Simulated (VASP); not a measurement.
# Be7Te (P3) in VASP: a series of runs

The runs below take Be7Te through single point, relaxation of cell and atoms, with PBE.

Everything below comes from runs of VASP 6.6.1. Logs are shortened: lines on timing, memory, paths and dates and some standing lists are left out, and cuts for length are marked.

**1. The cell of the first run**

It takes space group P3 (No. 143, trigonal). The conventional cell has a = 3.836 Å, b = 3.836 Å, c = 7.244 Å, α = 90.00°, β = 90.00°, γ = 120.00°. Within 2.9 Å of Be (site symmetry 1) lie 10 Be at 2.20 to 2.26 Å. Within 3.0 Å of Be (site symmetry 3) lie 3 Be at 2.26 Å and 3 Te at 2.46 Å. Within 2.9 Å of Be (site symmetry 1) lie 9 Be at 2.20 to 2.25 Å and 1 Te at 2.77 Å. Within 3.3 Å of Te (site symmetry 3) lie 9 Be at 2.46 to 3.22 Å.

**2. Single point, PBE**

INCAR reads:

```
PREC = Accurate
ENCUT = 520
EDIFF = 1E-6
ISMEAR = 0
SIGMA = 0.2
LREAL = F
LASPH = T
NELM = 60
ALGO = Normal
ISIF = 2
LWAVE = F
LCHARG = T
GGA = PE
LELF = T
LVHAR = T
NBANDS = 20
```

KPOINTS reads:

```
Automatic mesh
0
Gamma
  5 5 3
```

POSCAR reads:

```
Be7Te
1.0
    3.8358740182      0.0000000000      0.0000000000
   -1.9179370091      3.3219643455      0.0000000000
    0.0000000000      0.0000000000      7.2436300109
Be Te
7 1
Direct
    0.3334540682      0.3357430373      0.2594099095
    0.3333333333      0.6666666667      0.5179954282
    0.0022889691      0.6665459318      0.2594099095
    0.6642569627     -0.0022889691      0.2594099095
   -0.0016313280      0.3343131336      0.0052434335
    0.6656868664      0.6640555384      0.0052434335
    0.3359444616      0.0016313280      0.0052434335
    0.0000000000      0.0000000000      0.6670445429
```

Potentials or basis: VASP PAW PBE potentials, release 64 (Be, Te).

The run is started by

```bash
cat potpaw_PBE.64/Be/POTCAR potpaw_PBE.64/Te/POTCAR > POTCAR
mpirun -np 1 vasp_std > vasp.out
```

OUTCAR:

```text
PREC = Accurate
   ENCUT = 520
   EDIFF = 1E-6
   ISMEAR = 0
   LREAL = F
   LASPH = T
   NELM = 60
   ISIF = 2
   GGA = PE

 ion  position               nearest neighbor table
   1  0.333  0.336  0.259-   3 2.20   4 2.20   3 2.22   4 2.22   4 2.22   3 2.22   6 2.23   5 2.24
                             7 2.25   2 2.26
   2  0.333  0.667  0.518-   3 2.26   4 2.26   1 2.26   8 2.46   8 2.46   8 2.46
   3  0.002  0.667  0.259-   1 2.20   4 2.20   1 2.22   4 2.22   4 2.22   1 2.22   5 2.23   7 2.24
                             6 2.25   2 2.26
   4  0.664  0.998  0.259-   3 2.20   1 2.20   1 2.22   3 2.22   3 2.22   1 2.22   7 2.23   6 2.24
                             5 2.25   2 2.26
   5  0.998  0.334  0.005-   6 2.20   7 2.20   6 2.22   7 2.22   7 2.23   6 2.23   3 2.23   1 2.24
                             4 2.25   8 2.77
   6  0.666  0.664  0.005-   5 2.20   7 2.20   5 2.22   7 2.22   7 2.23   5 2.23   1 2.23   4 2.24
                             3 2.25   8 2.77
   7  0.336  0.002  0.005-   5 2.20   6 2.20   6 2.22   5 2.22   5 2.23   6 2.23   4 2.23   3 2.24
                             1 2.25   8 2.77
   8  0.000  0.000  0.667-   2 2.46   2 2.46   2 2.46   7 2.77   5 2.77   6 2.77

  LATTYP: Found a hexagonal cell.
 ALAT       =     3.8358740182
 C/A-ratio  =     1.8883910099

  Lattice vectors:

 A1 = (   3.8358740182,   0.0000000000,   0.0000000000)
 A2 = (  -1.9179370091,   3.3219643455,   0.0000000000)
 A3 = (   0.0000000000,   0.0000000000,   7.2436300109)

Analysis of symmetry for initial positions (statically):
=====================================================================
 Subroutine PRICEL returns:
 Original cell was already a primitive cell.

 Routine SETGRP: Setting up the symmetry group for a
 hexagonal supercell.

 Subroutine GETGRP returns: Found  3 space group operations
 (whereof  3 operations were pure point group operations)
 out of a pool of 24 trial point group operations.

The static configuration has the point symmetry C_3 .

Analysis of symmetry for dynamics (positions and initial velocities):
=====================================================================
 Subroutine PRICEL returns:
 Original cell was already a primitive cell.

 Routine SETGRP: Setting up the symmetry group for a
 hexagonal supercell.

 Subroutine GETGRP returns: Found  3 space group operations
 (whereof  3 operations were pure point group operations)
 out of a pool of 24 trial point group operations.

The dynamic configuration has the point symmetry C_3 .

 Subroutine INISYM returns: Found  3 space group operations
 (whereof  3 operations are pure point group operations),
 and found     1 'primitive' translations
[... 104 lines left out ...]
   POTIM  = 0.5000    time-step for ionic-motion
   TEBEG  =    0.0;   TEEND  =   0.0 temperature during run
   PSTRESS=    0.0 pullay stress
   NELECT =      20.0000    total number of electrons
   NUPDOWN=      -1.0000    fix difference up-down
   EMIN   =  10.00;   EMAX   =-10.00  energy-range for DOS
   EFERMI =   0.00;   METHOD = LEGACY
   ISMEAR =     0;   SIGMA  =   0.20  broadening in eV -4-tet -1-fermi 0-gaus
   EFERMI_NEDOS =   21; number of points for ismear=-14 and -15
   IALGO  =     38    algorithm
   IMIX   =      4    mixing-type and parameters
     AMIX     =   0.40;   BMIX     =  1.00
     AMIX_MAG =   1.60;   BMIX_MAG =  1.00
  volume/ion in A,a.u.               =      11.54        77.86
  Fermi-wavevector in a.u.,A,eV,Ry     =   0.983286  1.858140 13.154798  0.966850
  Thomas-Fermi vector in A             =   2.114432
   LORBIT       =      0    0 simple, 1 ext, 2 COOP (PROOUT), +10 PAW based schemes
   GGA     = PE    functional components
   LHFCALC =     F    Hartree Fock is set to
   AEXX    =    0.0000 exact exchange contribution
   IVDW    =     0    specifies the selected vdW correction
   LEPSILON=     F    determine dielectric tensor
   LRPA    =     F    only Hartree local field effects (RPA)
 non-spin polarized calculation
 Gauss-broadening in eV      SIGMA  =   0.20
  energy-cutoff  :      520.00
  volume of cell :       92.30
 maximum number of plane-waves:      2496
 NGX is ok and might be reduce to    30

 number of electron      20.0000001 magnetization

 Free energy of the ion-electron system (eV)
  ---------------------------------------------------
  ext. energy  EPLUGINS =         0.00000000
  ---------------------------------------------------
  free energy    TOTEN  =       -27.88189391 eV

  energy without entropy =      -27.84233795  energy(sigma->0) =      -27.86211593

 E-fermi :   6.2136     XC(G=0): -10.0202

 val. band max:        6.1879494465   @ k =   0.0000   0.2000   0.3333
 cond. band min:       6.3955850169   @ k =   0.4000  -0.0000   0.3333
 fundamental gap:      0.2076355704
 Fermi energy:         6.2135937529

 k-point     1 :       0.0000    0.0000    0.0000
  band No.  band energies     occupation
      1      -6.8249      2.00000
      2      -3.1741      2.00000
      3      -1.3711      2.00000
      4       3.6128      2.00000
      5       4.9880      2.00000
      6       4.9880      2.00000
[... 311 lines left out ...]
     19      13.5700      0.00000
     20      14.5544      0.00000

------------------------ aborting loop because EDIFF is reached ----------------------------------------

  FORCE on cell =-STRESS in cart. coord.  units (eV):
  Direction    XX          YY          ZZ          XY          YZ          ZX
  --------------------------------------------------------------------------------------
  -------------------------------------------------------------------------------------
  Total        0.0421293      0.0421293      0.0149031      0.0000000      0.0000000      0.0000000
  in kB        0.7312719      0.7312719      0.2586853      0.0000005      0.0000000      0.0000000
  external PRESSURE =       0.5737430 kB  Pullay stress =       0.0000000 kB

 VOLUME and BASIS-vectors are now :
 -----------------------------------------------------------------------------
  energy-cutoff  :      520.00
  volume of cell :       92.30
      direct lattice vectors                 reciprocal lattice vectors
     3.835874018  0.000000000  0.000000000     0.260696779  0.150513355  0.000000000
    -1.917937009  3.321964346  0.000000000     0.000000000  0.301026711  0.000000000
     0.000000000  0.000000000  7.243630011     0.000000000  0.000000000  0.138052330

 POSITION                                       TOTAL-FORCE (eV/Angst)
 -----------------------------------------------------------------------------------
      0.63515      1.11533      1.87907        -0.001971     -0.003302      0.004328
     -0.00000      2.21464      3.75217         0.000000     -0.000000     -0.011818
     -1.26961      2.21424      1.87907        -0.001875      0.003358      0.004328
      0.63446      3.31436      1.87907         0.003845     -0.000055      0.004328
      3.18842      1.11058      0.03798         0.002109      0.011937      0.004104
      1.27987      2.20597      0.03798        -0.011392     -0.004142      0.004104
      1.28551      0.00542      0.03798         0.009283     -0.007795      0.004104
      0.00000      0.00000      4.83182         0.000000     -0.000000     -0.013477
 -----------------------------------------------------------------------------------
    total drift:                               -0.000000      0.000000      0.000077

  FREE ENERGIE OF THE ION-ELECTRON SYSTEM (eV)
  ---------------------------------------------------
  free  energy   TOTEN  =       -27.8818939090 eV

  energy  without entropy=      -27.8423379529  energy(sigma->0) =      -27.86211593
```

Run time: 19 s. Hardware: 1 thread of Intel Xeon Platinum 8488C (Sapphire Rapids), shared host; peak memory 0.21 GiB.

What came out:

| Quantity | Value |
| --- | --- |
| Free energy | -27.8819 eV |
| Pressure | 0.1 GPa |
| Largest force | 0.013 eV/Å |
| Band gap on the k mesh | zero (bands 10 and 11 overlap by 0.71 eV) |

Forces on the atoms (eV/Å):
```
Be  -0.002 -0.003  0.004
Be   0.000  0.000 -0.012
Be  -0.002  0.003  0.004
Be   0.004  0.000  0.004
Be   0.002  0.012  0.004
Be  -0.011 -0.004  0.004
Be   0.009 -0.008  0.004
Te   0.000  0.000 -0.013
```

Levels at points of the mesh, in eV from the Fermi level:
| k point | band 6 | band 7 | band 8 | band 9 | band 10 | band 11 | band 12 | band 13 | band 14 | band 15 |
| --- | --- | --- | --- | --- | --- | --- | --- | --- | --- | --- |
| (0.00, 0.00, 0.00) | -1.23 | -0.68 | -0.34 | -0.05 | 0.31 | 0.31 | 0.66 | 0.66 | 2.75 | 3.38 |

Caveat: the k points lie up to 0.38 Å⁻¹ apart, too coarse for converged energies and pressures of a metal; semilocal functionals underestimate gaps, and a narrow one can read as zero; spin-orbit coupling is left out, which moves the levels of the heavy elements.

**3. Relaxation of cell and atoms, PBE**

This run uses another cell than the first one, of 11.37 Å³/atom.

INCAR reads:

```
SYSTEM = Be7Te
ALGO = Normal
EDIFF = 1E-7
EDIFFG = -0.08
ENCUT = 600
GGA = PE
IBRION = 2
ISIF = 3
ISMEAR = 0
LASPH = .True.
LCHARG = .False.
LREAL = .False.
LWAVE = .False.
NELM = 60
NSW = 36
PREC = Accurate
SIGMA = 0.2
```

KPOINTS reads:

```
k-points
0
Gamma
  5 5 3
  0 0 0
```

POSCAR reads:

```
Be7Te
1.0
    3.9600000000      0.0000000000      0.0000000000
   -1.9800000000      3.4294606000      0.0000000000
    0.0000000000      0.0000000000      6.7000000000
Be Te
7 1
Direct
    0.3333000000      0.3333000000      0.2670000000
    0.3333333300      0.6666666700      0.5280000000
    0.0000000000      0.6667000000      0.2670000000
    0.6667000000      0.0000000000      0.2670000000
    0.0000000000      0.3333000000      0.0000000000
    0.6667000000      0.6667000000      0.0000000000
    0.3333000000      0.0000000000      0.0000000000
    0.0000000000      0.0000000000      0.6500000000
```

Potentials or basis: VASP PAW PBE potentials, release 64 (Be, Te).

The run is started by

```bash
cat potpaw_PBE.64/Be/POTCAR potpaw_PBE.64/Te/POTCAR > POTCAR
mpirun -np 1 vasp_std > vasp.out
```

Wall time 73 s (1 thread of Intel Xeon Platinum 8488C (Sapphire Rapids), shared host); peak memory 0.24 GiB.

It converged, with:

```
Free energy                           : -27.8758 eV
Relaxed volume                        : 11.68 Å³/atom
Relaxed cell                          : a = 3.850 Å, b = 3.850 Å, c = 7.280 Å, α = 90.00°, β = 90.00°, γ = 120.00°
Space group after relaxing (to 0.1 Å) : P3 (No. 143)
Energy gained by relaxing             : 56.6 meV/atom
Ionic steps                           : 6
Pressure after relaxing               : -0.9 GPa
Largest force after relaxing          : 0.078 eV/Å
Band gap on the k mesh                : zero (bands 10 and 11 overlap by 0.72 eV)
```

Forces on the atoms (eV/Å):
```
Be   0.023 -0.036 -0.064
Be   0.000  0.000 -0.069
Be  -0.043 -0.002 -0.064
Be   0.020  0.038 -0.064
Be  -0.021 -0.020  0.061
Be   0.028 -0.009  0.061
Be  -0.007  0.029  0.061
Te   0.000  0.000  0.078
```

The path:
```
step  energy change (eV)  largest force (eV/Å)  pressure (GPa)  volume (Å³)
   1              0.0000                0.5182            0.61        90.99
   2             -0.3118                0.4822            0.34        91.46
   3             -0.4190                0.4882            1.03        91.76
   4             -0.4243                0.4753            0.82        91.73
   5             -0.4474                0.2462           -0.19        92.69
   6             -0.4527                0.0782           -0.91        93.45
```

Final structure:
```
Be Te
1.0
     3.84984    0.00000    0.00000
    -1.92492    3.33406    0.00000
     0.00000    0.00000    7.28016
Be Te
7 1
Direct
  0.33333 0.33692 0.26079
  0.33333 0.66667 0.51913
  0.00358 0.66667 0.26079
  0.66308 0.99642 0.26079
  0.99945 0.33516 0.00480
  0.66484 0.66429 0.00480
  0.33571 0.00055 0.00480
  0.00000 0.00000 0.66308
```

Levels at points of the mesh, in eV from the Fermi level:
```
           k point  band 6  band 7  band 8  band 9  band 10  band 11  band 12  band 13  band 14  band 15
(0.00, 0.00, 0.00)   -1.28   -0.66   -0.34   -0.06     0.34     0.34     0.69     0.69     2.69     3.34
```

Caveat: the k points lie up to 0.38 Å⁻¹ apart in the final cell, too coarse for converged energies and pressures of a metal; semilocal functionals underestimate gaps, and a narrow one can read as zero; spin-orbit coupling is left out, which moves the levels of the heavy elements; the relaxation stopped at a loose force limit of 0.08 eV/Å, so its end isn't a converged minimum.

**4. Single point, PBE**

INCAR reads:

```
PREC = Accurate
ENCUT = 520
EDIFF = 1E-6
ISMEAR = 0
SIGMA = 0.1
LREAL = F
LASPH = T
NELM = 100
ALGO = Fast
ISIF = 2
LWAVE = F
LCHARG = F
GGA = PE
NBANDS = 20
```

KPOINTS reads:

```
Automatic mesh
0
Gamma
  12 12 4
```

POSCAR reads:

```
Be7Te
1.0
    3.8425908786      0.0000000000      0.0000000000
   -1.9212954393      3.3277813172      0.0000000000
    0.0000000000      0.0000000000      7.2215059989
Be Te
7 1
Direct
    0.3325726670      0.3340860925      0.2591947905
    0.3333333333      0.6666666667      0.5176845439
    0.0015134255      0.6674273330      0.2591947905
    0.6659139075      0.9984865745      0.2591947905
    0.9982739233      0.3329933214      0.0063909550
    0.6670066786      0.6652806018      0.0063909550
    0.3347193982      0.0017260767      0.0063909550
    0.0000000000      0.0000000000      0.6645582196
```

The run is started by

```bash
cat potpaw_PBE.64/Be/POTCAR potpaw_PBE.64/Te/POTCAR > POTCAR
mpirun -np 1 vasp_std > vasp.out
```

It took 2.1 min on 1 thread of Intel Xeon Platinum 8488C (Sapphire Rapids), shared host; peak memory 0.32 GiB.

The run converged. Its results:

```yaml
Free_energy: -27.9431 eV
Pressure: 0.1 GPa
Largest_force: 0.017 eV/Å
Band_gap_on_the_k_mesh: zero (bands 10 and 11 overlap by 1.83 eV)
```

Forces on the atoms (eV/Å):
```
Be   0.001 -0.001  0.007
Be   0.000  0.000 -0.017
Be  -0.001  0.000  0.007
Be   0.000  0.001  0.007
Be   0.000  0.001 -0.005
Be  -0.001 -0.001 -0.005
Be   0.001  0.000 -0.005
Te   0.000  0.000  0.013
```

Levels at points of the mesh, in eV from the Fermi level:
```
           k point  band 8  band 9  band 10  band 11  band 12  band 13
(0.00, 0.00, 0.00)   -0.45   -0.21     0.16     0.16     0.52     0.52
(0.50, 0.00, 0.00)   -3.10   -1.90     0.02     0.79     1.01     2.18
(0.00, 0.00, 0.50)   -0.40    0.15     0.15     0.57     0.57     1.83
(0.50, 0.00, 0.50)   -2.66   -2.41    -2.14    -1.14     1.58     3.33
```

Caveat: spin-orbit coupling is left out, which moves the levels of the heavy elements.

**5. Relaxation of cell and atoms, PBE**

INCAR reads:

```
SYSTEM = Be7Te
PREC     = Accurate       ! precision mode
ENCUT    = 600            ! plane-wave cutoff, eV
EDIFF    = 1E-6           ! SCF threshold, eV
ISMEAR   = 0              ! smearing method
SIGMA    = 0.1            ! smearing width, eV
LREAL    = .False.        ! projectors in reciprocal space
LASPH    = .True.         ! aspherical terms in the spheres
NELM     = 100            ! most SCF steps
ALGO     = Fast           ! electronic algorithm
ISIF     = 3              ! what is computed and relaxed
LWAVE    = .False.        ! write WAVECAR
LCHARG   = .False.        ! write CHGCAR
GGA      = PE             ! functional
IBRION   = 2              ! ionic algorithm
NSW      = 100            ! ionic steps
EDIFFG   = -0.01          ! ionic threshold
```

KPOINTS reads:

```
Automatic mesh
0
Gamma
  12 12 4
  0 0 0
```

POSCAR reads:

```
Be7Te
1.0
    3.8358740182      0.0000000000      0.0000000000
   -1.9179370091      3.3219643455      0.0000000000
    0.0000000000      0.0000000000      7.2436300109
Be Te
7 1
Direct
    0.3334540682      0.3357430373      0.2594099095
    0.3333333333      0.6666666667      0.5179954282
    0.0022889691      0.6665459318      0.2594099095
    0.6642569627      0.9977110309      0.2594099095
    0.9983686720      0.3343131336      0.0052434335
    0.6656868664      0.6640555384      0.0052434335
    0.3359444616      0.0016313280      0.0052434335
    0.0000000000      0.0000000000      0.6670445429
```

The run is started by

```bash
cat potpaw_PBE.64/Be/POTCAR potpaw_PBE.64/Te/POTCAR > POTCAR
mpirun -np 1 vasp_std > vasp.out
```

Wall time 6.9 min (1 thread of Intel Xeon 8259CL, shared host); peak memory 0.37 GiB.

The run converged. Its results:

| Quantity | Value |
| --- | --- |
| Free energy | -27.9432 eV |
| Relaxed volume | 11.55 Å³/atom |
| Relaxed cell | a = 3.843 Å, b = 3.843 Å, c = 7.222 Å, α = 90.00°, β = 90.00°, γ = 120.00° |
| Space group after relaxing (to 0.1 Å) | P3 (No. 143) |
| Energy gained by relaxing | 0.4 meV/atom |
| Ionic steps | 7 |
| Pressure after relaxing | 0.0 GPa |
| Largest force after relaxing | 0.010 eV/Å |
| Band gap on the k mesh | zero (bands 10 and 11 overlap by 1.83 eV) |

Forces in eV/Å, atoms in the order of the input:
```
Be   0.000  0.001  0.005
Be   0.000  0.000 -0.005
Be   0.001  0.000  0.005
Be  -0.001 -0.001  0.005
Be   0.000  0.000  0.000
Be   0.000  0.000  0.000
Be   0.000 -0.001  0.000
Te   0.000  0.000 -0.010
```

Step by step:
```csv
step,energy change (eV),largest force (eV/Å),pressure (GPa),volume (Å³)
1,0.0000,0.0840,0.08,92.30
2,-0.0022,0.0502,-0.02,92.38
3,-0.0027,0.0410,-0.08,92.44
4,-0.0027,0.0420,-0.08,92.44
5,-0.0029,0.0287,0.02,92.36
6,-0.0030,0.0166,0.12,92.28
7,-0.0031,0.0096,0.04,92.38
```

Final structure:
```
Be Te
1.0
     3.84339    0.00000    0.00000
    -1.92170    3.32848    0.00000
     0.00000    0.00000    7.22169
Be Te
7 1
Direct
  0.33254 0.33398 0.25913
  0.33333 0.66667 0.51757
  0.00144 0.66745 0.25913
  0.66602 0.99856 0.25913
  0.99827 0.33303 0.00626
  0.66697 0.66524 0.00626
  0.33476 0.00173 0.00626
  0.00000 0.00000 0.66525
```

Levels at points of the mesh, in eV from the Fermi level:
```
           k point  band 6  band 7  band 8  band 9  band 10  band 11  band 12  band 13  band 14  band 15
(0.00, 0.00, 0.00)   -1.41   -0.81   -0.45   -0.20     0.16     0.16     0.52     0.52     2.67     3.27
(0.50, 0.00, 0.00)   -4.27   -3.36   -3.09   -1.90     0.02     0.79     1.01     2.18     3.03     3.22
(0.00, 0.00, 0.50)   -1.43   -0.77   -0.40    0.15     0.15     0.57     0.57     1.82     2.54     3.25
(0.50, 0.00, 0.50)   -3.52   -3.17   -2.65   -2.41    -2.13    -1.14     1.58     3.33     3.66     4.19
```

Caveat: spin-orbit coupling is left out, which moves the levels of the heavy elements.

**6. Summary**

| task | cell | k mesh | cutoff (eV) | smearing | gap on the mesh (eV) | pressure (GPa) | largest force (eV/Å) |
| --- | --- | --- | --- | --- | --- | --- | --- |
| single point | a = 3.836, b = 3.836, c = 7.244 Å, angles 90.0, 90.0, 120.0°, 8 atoms, atomic positions A | 5 × 5 × 3 | 520 | gaussian 0.2 eV | none | 0.1 | 0.01 |
| relaxation of cell and atoms | relaxed from a = 3.960, b = 3.960, c = 6.700 Å, angles 90.0, 90.0, 120.0°, 8 atoms, atomic positions B | 5 × 5 × 3 | 600 | gaussian 0.2 eV | none | -0.9 | 0.08 |
| single point | a = 3.843, b = 3.843, c = 7.222 Å, angles 90.0, 90.0, 120.0°, 8 atoms, atomic positions C | 12 × 12 × 4 | 520 | gaussian 0.1 eV | none | 0.1 | 0.02 |
| relaxation of cell and atoms | relaxed from a = 3.836, b = 3.836, c = 7.244 Å, angles 90.0, 90.0, 120.0°, 8 atoms, atomic positions A | 12 × 12 × 4 | 600 | gaussian 0.1 eV | none | 0.0 | 0.01 |

Alike in all rows: level PBE; potentials or basis VASP PAW PBE potentials, release 64 (Be, Te); no spin polarisation.

Caveats: some runs use coarse meshes; spin-orbit coupling is left out, which moves the levels of the heavy elements; semilocal functionals underestimate gaps, and a narrow one can read as zero (at least some runs); the relaxation stopped at a loose force limit of 0.08 eV/Å, so its end isn't a converged minimum (at least some runs).

Total energies depend on the potentials used, so only differences within one code and one set of settings carry meaning.

The gap in the log of VASP goes by the Fermi energy; the results here count the filled bands.